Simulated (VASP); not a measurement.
## ZrB: single point with PBEsol

Crystal: ZrB.

```
Zr B
1.0
     0.00000    2.43122    2.43122
     2.43122    0.00000    2.43122
     2.43122    2.43122    0.00000
Zr B
1 1
Direct
  0.50000 0.50000 0.50000
  0.00000 0.00000 0.00000
```

```yaml
Program: VASP 6.6.1
Task: single point
Functional: PBEsol
Potentials_or_basis: VASP PAW PBE potentials, release 64 (Zr_sv, B)
Cutoff: 500 eV
k_mesh: 12 × 12 × 12
Occupations: gaussian, width 0.05 eV
Spin: no spin polarisation
```

```
Pressure               : 0.3 GPa
Band gap on the k mesh : zero (an odd number of electrons rules out a gap without spin polarisation)
```

Levels at points of the mesh, in eV from the Fermi level:
| k point | band 4 | band 5 | band 6 | band 7 | band 8 | band 9 | band 10 | band 11 | band 12 | band 13 |
| --- | --- | --- | --- | --- | --- | --- | --- | --- | --- | --- |
| (0.00, 0.00, 0.00) | -25.08 | -8.06 | 1.76 | 1.76 | 1.76 | 3.24 | 3.24 | 3.54 | 3.54 | 3.54 |
| (0.50, 0.00, 0.00) | -25.15 | -4.03 | -3.87 | -1.18 | -1.18 | 4.97 | 4.97 | 6.29 | 7.61 | 11.68 |
| (0.50, 0.50, 0.00) | -25.30 | -6.11 | -0.85 | -0.71 | 2.15 | 2.15 | 4.72 | 5.92 | 5.92 | 8.89 |

It took 43 s on 1 thread of Intel Xeon 8481C, with other jobs on the host, peak memory 0.17 GiB.

Caveat: the PAW data sets were made with another functional, which shifts forces and pressure a little; an odd number of electrons without spin polarisation forces a metal; a magnetic or distorted state may lie lower.
